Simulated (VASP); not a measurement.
## Sn: single point with PBEsol

Crystal: Sn.

```xyz
1
Lattice="-1.8757 1.8947 1.8947 1.8947 -1.8757 1.8947 1.8947 1.8947 -1.8757" Properties=species:S:1:pos:R:3 pbc="T T T"
Sn    0.0000    0.0000    0.0000
```

This isn't the form of Sn at room conditions, which is tetragonal (white tin).

```yaml
Program: VASP 6.6.1
Task: single point
Functional: PBEsol
Potentials_or_basis: VASP PAW PBE potentials, release 64 (Sn_d)
Cutoff: 500 eV
k_mesh: 13 × 13 × 13
Occupations: fermi-dirac, width 0.05 eV
Spin: no spin polarisation
Dipole_correction: no
Further_INCAR_settings: ALGO = Normal; EDIFF = 1e-06; NBANDS = 13
```

```json
{
 "Pressure": "-2.0 GPa",
 "Band gap on the k mesh": "zero (bands 7 and 8 overlap by 10.11 eV)"
}
```

Levels at points of the mesh, in eV from the Fermi level:
```tsv
k point	band 5	band 6	band 7	band 8	band 9	band 10
(0.00, 0.00, 0.00)	-21.26	-11.04	7.81	8.07	8.07	12.12
```

It took 20 s on 1 thread of Intel Xeon 8481C (shared host), peak memory 0.19 GiB.

Caveat: the PAW data sets were made with another functional, which shifts forces and pressure a little; spin-orbit coupling is left out, which moves the levels of the heavy elements.
